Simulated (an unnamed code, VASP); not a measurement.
# Sn2TeS3: VASP beside the unnamed code

```
Sn Te S
1.0
     3.13489    1.80993    5.22910
    -3.13489    1.80993    5.22910
     0.00000   -3.61986    5.22910
Sn Te S
2 1 3
Direct
  0.12220 0.12220 0.12220
  0.87780 0.87780 0.87780
  0.50000 0.50000 0.50000
  0.00000 0.50000 0.50000
  0.50000 0.00000 0.50000
  0.50000 0.50000 0.00000
```

Change from the starting cell: species swapped into the Zr2AlFe3 type (R-3m, No. 166).

Alike in both runs: task single point; functional PBE; k mesh 3 × 3 × 3; occupations gaussian, width 0.1 eV; no spin polarisation.

|  | VASP | unnamed code |
| --- | --- | --- |
| version | VASP 6.6.1 | unnamed code |
| potentials or method | VASP PAW PBE potentials, release 64 (Sn_d, Te, S) | scalar-relativistic, plane waves, PAW |
| plane-wave cutoff (eV) | 520 | 420 |
| valence electrons in the cell | 52 | 62 |

```tsv
	VASP	unnamed code	unnamed code less VASP
gap on the k mesh at the Fermi level (eV)	none	none	-
pressure (GPa)	-8.2	-8.1	+0.07
traceless stress, the component that is largest in VASP (GPa)	0.55	0.56	+0.009
rms of the force components (eV/Å)	0.009	0.009	+0.0002
```

Atom by atom the forces differ by 0.000 eV/Å (rms over components). A gap of «none» marks a metal or a gap that the smearing closes. VASP's potentials hold 52 valence electrons a cell and the unnamed code's 62, so a difference there can come from the potentials and not from the codes.

The k mesh is coarse, so the values compare programs but aren't converged. Neither program's run includes spin-orbit coupling.

Time and hardware:

|  | VASP | unnamed code |
| --- | --- | --- |
| wall time | not given | 11 s |
| run on | 1 core | 1 thread |
| processor | AMD EPYC 9R45 (Zen 5) | Intel Xeon at 2.5 GHz (Skylake/Cascade Lake) |
| launch command | `mpirun -np 1 vasp_std > vasp.out` | `dft run input.yaml --threads 1 --pin off --max-ram 2560MiB --backend cpu --events-out ev --progress --plain --runs-dir out` |

Each run was timed once on a host shared with other jobs, which can slow it. A time includes anything else that the run computed. The unnamed code was a development build. These times show the scale of the cost.
